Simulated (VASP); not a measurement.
# Au (Fm-3m) in VASP: single point with PBEsol

Aim: the single point of Au with PBEsol.

All numbers are computed with VASP 6.6.1; they aren't measurements. Logs are shortened: lines on timing, memory, paths and dates and some standing lists are left out, and cuts for length are marked.

### Step 1. The cell of the first run

It takes space group Fm-3m (No. 225, cubic). Conventional cell: a = 4.084 Å, b = 4.084 Å, c = 4.084 Å, α = 90.00°, β = 90.00°, γ = 90.00°. Within 3.8 Å of Au (site symmetry m-3m) lie 12 Au at 2.89 Å.

### Step 2. Single point, PBEsol

INCAR reads:

```
  PREC = Accurate
  ENCUT = 500
  EDIFF = 1E-6
  ISMEAR = 1
  SIGMA = 0.1
  LREAL = F
  LASPH = T
  NELM = 120
  ALGO = Normal
  ISIF = 2
  LWAVE = F
  LCHARG = T
  GGA = PS
  LELF = T
  LVHAR = T
  NBANDS = 12
  GGA_COMPAT = F
```

KPOINTS reads:

```
regular mesh
0
Gamma
  20 20 20
```

POSCAR reads:

```
Au
1.0
    0.0000000000      2.0418106850      2.0418106850
    2.0418106850      0.0000000000      2.0418106850
    2.0418106850      2.0418106850      0.0000000000
Au
1
Direct
    0.0000000000      0.0000000000      0.0000000000
```

Potentials or basis: VASP PAW PBE potentials, release 64 (Au).

On the command line:

```console
cat potpaw_PBE.64/Au/POTCAR > POTCAR
mpirun -np 1 vasp_std > vasp.out
```

OUTCAR:

```text
PREC = Accurate
   ENCUT = 500
   EDIFF = 1E-6
   ISMEAR = 1
   LREAL = F
   LASPH = T
   NELM = 120
   ISIF = 2
   GGA = PS

 ion  position               nearest neighbor table
   1  0.000  0.000  0.000-

  LATTYP: Found a face centered cubic cell.
 ALAT       =     4.0836213700

  Lattice vectors:

 A1 = (   0.0000000000,   2.0418106850,   2.0418106850)
 A2 = (   2.0418106850,   0.0000000000,   2.0418106850)
 A3 = (   2.0418106850,   2.0418106850,   0.0000000000)

Analysis of symmetry for initial positions (statically):
=====================================================================
 Subroutine PRICEL returns:
 Original cell was already a primitive cell.

 Routine SETGRP: Setting up the symmetry group for a
 face centered cubic supercell.

 Subroutine GETGRP returns: Found 48 space group operations
 (whereof 48 operations were pure point group operations)
 out of a pool of 48 trial point group operations.

The static configuration has the point symmetry O_h .

Analysis of symmetry for dynamics (positions and initial velocities):
=====================================================================
 Subroutine PRICEL returns:
 Original cell was already a primitive cell.

 Routine SETGRP: Setting up the symmetry group for a
 face centered cubic supercell.

 Subroutine GETGRP returns: Found 48 space group operations
 (whereof 48 operations were pure point group operations)
 out of a pool of 48 trial point group operations.

The dynamic configuration has the point symmetry O_h .

 Subroutine INISYM returns: Found 48 space group operations
 (whereof 48 operations are pure point group operations),
 and found     1 'primitive' translations

----------------------------------------------------------------------------------------

                                     Primitive cell

  volume of cell :      17.0246

  direct lattice vectors                    reciprocal lattice vectors
     0.000000000  2.041810685  2.041810685    -0.244880685  0.244880685  0.244880685
     2.041810685  0.000000000  2.041810685     0.244880685 -0.244880685  0.244880685
     2.041810685  2.041810685  0.000000000     0.244880685  0.244880685 -0.244880685

  length of vectors
     2.887556363  2.887556363  2.887556363     0.424145789  0.424145789  0.424145789

  position of ions in fractional coordinates (direct lattice)
     0.000000000  0.000000000  0.000000000

  ion indices of the primitive-cell ions
   primitive index   ion index
                 1           1

----------------------------------------------------------------------------------------

 KPOINTS: regular mesh

Automatic generation of k-mesh.
 Grid dimensions read from file:
 generate k-points for:   20   20   20

 Generating k-lattice:

  Cartesian coordinates                     Fractional coordinates (reciprocal lattice)
    -0.012244034  0.012244034  0.012244034     0.050000000  0.000000000  0.000000000
     0.012244034 -0.012244034  0.012244034     0.000000000  0.050000000  0.000000000
     0.012244034  0.012244034 -0.012244034     0.000000000  0.000000000  0.050000000

  Length of vectors
     0.021207289  0.021207289  0.021207289

  Shift w.r.t. Gamma in fractional coordinates (k-lattice)
     0.000000000  0.000000000  0.000000000

 Subroutine IBZKPT returns following result:
 ===========================================

 Found    256 irreducible k-points:

 Following reciprocal coordinates:
            Coordinates               Weight
  0.000000  0.000000  0.000000      1.000000
  0.050000  0.000000  0.000000      8.000000
  0.100000  0.000000  0.000000      8.000000
  0.150000  0.000000  0.000000      8.000000
  0.200000  0.000000  0.000000      8.000000
  0.250000  0.000000  0.000000      8.000000
[... 16 lines left out ...]
 -0.400000  0.050000  0.000000     24.000000
 -0.350000  0.050000  0.000000     24.000000
 [... further k-points ...]
   k-points           NKPTS =    256   k-points in BZ     NKDIM =    256   number of bands    NBANDS=     12
   number of dos      NEDOS =    301   number of ions     NIONS =      1
   total plane-waves  NPLWV =  13824
   dimension x,y,z NGX =    24 NGY =   24 NGZ =   24
   dimension x,y,z NGXF=    48 NGYF=   48 NGZF=   48
   ions per type =               1
   NGX,Y,Z   is equivalent  to a cutoff of  13.82, 13.82, 13.82 a.u.
   NGXF,Y,Z  is equivalent  to a cutoff of  27.64, 27.64, 27.64 a.u.
 SYSTEM =  unknown system
   PREC   = accura    normal or accurate (medium, high low for compatibility)
   ISTART =      0    job   : 0-new  1-cont  2-samecut
   ICHARG =      2    charge: 1-file 2-atom 10-const
   ISPIN  =      1    spin polarized calculation?
   LNONCOLLINEAR =      F non collinear calculations
   LSORBIT =      F    spin-orbit coupling
   LASPH  =      T    aspherical Exc in radial PAW
   ENCUT  =  500.0 eV  36.75 Ry    6.06 a.u.   5.26  5.26  5.26*2*pi/ulx,y,z
   NELM   =    120;   NELMIN=  2; NELMDL= -5     # of ELM steps
   EDIFF  = 0.1E-05   stopping-criterion for ELM
   LREAL  =      F    real-space projection
   EDIFFG = 0.1E-04   stopping-criterion for IOM
   NSW    =      0    number of steps for IOM
   IBRION =     -1    ionic relax: 0-MD 1-quasi-New 2-CG
   NFREE  =      0    steps in history (QN), initial steepest desc. (CG)
   ISIF   =      2    stress and relaxation
   ISYM   =      2    0-nonsym 1-usesym 2-fastsym
   POTIM  = 0.5000    time-step for ionic-motion
   TEBEG  =    0.0;   TEEND  =   0.0 temperature during run
   PSTRESS=    0.0 pullay stress
   NELECT =      11.0000    total number of electrons
   NUPDOWN=      -1.0000    fix difference up-down
   EMIN   =  10.00;   EMAX   =-10.00  energy-range for DOS
   EFERMI =   0.00;   METHOD = LEGACY
   ISMEAR =     1;   SIGMA  =   0.10  broadening in eV -4-tet -1-fermi 0-gaus
   EFERMI_NEDOS =   21; number of points for ismear=-14 and -15
   IALGO  =     38    algorithm
   IMIX   =      4    mixing-type and parameters
     AMIX     =   0.40;   BMIX     =  1.00
     AMIX_MAG =   1.60;   BMIX_MAG =  1.00
  volume/ion in A,a.u.               =      17.02       114.89
  Fermi-wavevector in a.u.,A,eV,Ry     =   1.415295  2.674519 27.253279  2.003059
  Thomas-Fermi vector in A             =   2.536748
   LORBIT       =      0    0 simple, 1 ext, 2 COOP (PROOUT), +10 PAW based schemes
   GGA     = PS    functional components
   LHFCALC =     F    Hartree Fock is set to
   AEXX    =    0.0000 exact exchange contribution
   IVDW    =     0    specifies the selected vdW correction
   LEPSILON=     F    determine dielectric tensor
   LRPA    =     F    only Hartree local field effects (RPA)
 non-spin polarized calculation
 Methfessel and Paxton  Order N= 1 SIGMA  =   0.10
  energy-cutoff  :      500.00
  volume of cell :       17.02
 maximum number of plane-waves:       445
 NGX is ok and might be reduce to    24

 number of electron      11.0000000 magnetization

 Free energy of the ion-electron system (eV)
  ---------------------------------------------------
  ext. energy  EPLUGINS =         0.00000000
  ---------------------------------------------------
  free energy    TOTEN  =        -3.92445507 eV

  energy without entropy =       -3.92450913  energy(sigma->0) =       -3.92447309

 E-fermi :   9.2565     XC(G=0): -12.8904

 val. band max:        9.2102470272   @ k =   0.5000   0.1500   0.0500
 cond. band min:       9.2666361403   @ k =   0.5000   0.2500   0.1000
 fundamental gap:      0.0563891131
 Fermi energy:         9.2565271417

 k-point     1 :       0.0000    0.0000    0.0000
  band No.  band energies     occupation
      1      -0.6364      2.00000
      2       4.6124      2.00000
      3       4.6124      2.00000
      4       4.6124      2.00000
      5       6.1451      2.00000
      6       6.1451      2.00000
      7      23.7938      0.00000
      8      27.7937      0.00000
      9      27.7937      0.00000
     10      27.7937      0.00000
     11      32.6633      0.00000
     12      37.3386      0.00000

 k-point     2 :       0.0500    0.0000    0.0000
  band No.  band energies     occupation
      1      -0.5487      2.00000
      2       4.5828      2.00000
      3       4.6430      2.00000
      4       4.6430      2.00000
      5       6.1307      2.00000
      6       6.1307      2.00000
      7      23.8996      0.00000
      8      27.1985      0.00000
      9      27.8988      0.00000
     10      27.8988      0.00000
     11      33.1902      0.00000
     12      36.1521      0.00000

 k-point     3 :       0.1000    0.0000    0.0000
  band No.  band energies     occupation
      1      -0.2913      2.00000
      2       4.5050      2.00000
      3       4.7256      2.00000
      4       4.7256      2.00000
      5       6.0985      2.00000
      6       6.0985      2.00000
      7      24.1621      0.00000
      8      25.9084      0.00000
      9      28.1994      0.00000
     10      28.1994      0.00000
     11      33.3115      0.00000
     12      35.6580      0.00000
[... 286 lines left out ...]
 k-point    23 :      -0.4000    0.0500    0.0000
  band No.  band energies     occupation
      1       2.0117      2.00000
      2       4.6001      2.00000
      3       4.6697      2.00000
      4       6.4643      2.00000
      5       7.0718      2.00000
      6       7.8345      2.00000
      7      14.0971      0.00000
      8      23.5327      0.00000
      9      26.0851      0.00000
     10      27.1336      0.00000
     11      33.4685      0.00000
     12      33.9696      0.00000

 k-point    24 :      -0.3500    0.0500    0.0000
  band No.  band energies     occupation
      1       1.9582      2.00000
      2       4.6811      2.00000
      3       4.7428      2.00000
      4       5.6888      2.00000
      5       6.7914      2.00000
      6       7.3286      2.00000
      7      15.8927      0.00000
      8      23.8700      0.00000
      9      26.5060      0.00000
     10      28.0694      0.00000
     11      32.5093      0.00000
     12      33.4116      0.00000

 [... further k-points ...]
[... 5 lines left out ...]
  --------------------------------------------------------------------------------------
  -------------------------------------------------------------------------------------
  Total       -0.0304952     -0.0304952     -0.0304952      0.0000000      0.0000000      0.0000000
  in kB       -2.8698925     -2.8698925     -2.8698925      0.0000000      0.0000000      0.0000000
  external PRESSURE =      -2.8698925 kB  Pullay stress =       0.0000000 kB

 VOLUME and BASIS-vectors are now :
 -----------------------------------------------------------------------------
  energy-cutoff  :      500.00
  volume of cell :       17.02
      direct lattice vectors                 reciprocal lattice vectors
     0.000000000  2.041810685  2.041810685    -0.244880685  0.244880685  0.244880685
     2.041810685  0.000000000  2.041810685     0.244880685 -0.244880685  0.244880685
     2.041810685  2.041810685  0.000000000     0.244880685  0.244880685 -0.244880685

 POSITION                                       TOTAL-FORCE (eV/Angst)
 -----------------------------------------------------------------------------------
      0.00000      0.00000      0.00000         0.000000      0.000000      0.000000
 -----------------------------------------------------------------------------------
    total drift:                               -0.000000      0.000000      0.000000

  FREE ENERGIE OF THE ION-ELECTRON SYSTEM (eV)
  ---------------------------------------------------
  free  energy   TOTEN  =        -3.9244550719 eV

  energy  without entropy=       -3.9245091258  energy(sigma->0) =       -3.92447309
```

Run time: 19 s. Hardware: 1 thread of Intel Xeon Platinum 8375C at 2.90GHz (Ice Lake), shared host; peak memory 0.18 GiB.

Results:

* Free energy: -3.9245 eV
* Pressure: -0.3 GPa
* Band gap on the k mesh: zero (an odd number of electrons rules out a gap without spin polarisation)

Levels at points of the mesh, in eV from the Fermi level:
```csv
k point,band 2,band 3,band 4,band 5,band 6,band 7,band 8,band 9,band 10,band 11
"(0.00, 0.00, 0.00)",-4.64,-4.64,-4.64,-3.11,-3.11,14.54,18.54,18.54,18.54,23.41
"(0.50, 0.00, 0.00)",-4.68,-4.68,-1.91,-1.91,-0.99,3.10,13.98,17.14,17.14,24.94
"(0.50, 0.50, 0.00)",-6.72,-1.95,-1.58,-1.58,0.99,5.79,9.99,9.99,17.21,19.84
```

Caveat: the PAW data sets were made with another functional, which shifts forces and pressure a little; spin-orbit coupling is left out, which moves the levels of the heavy elements.

The gap in the log of VASP goes by the Fermi energy; the results here count the filled bands.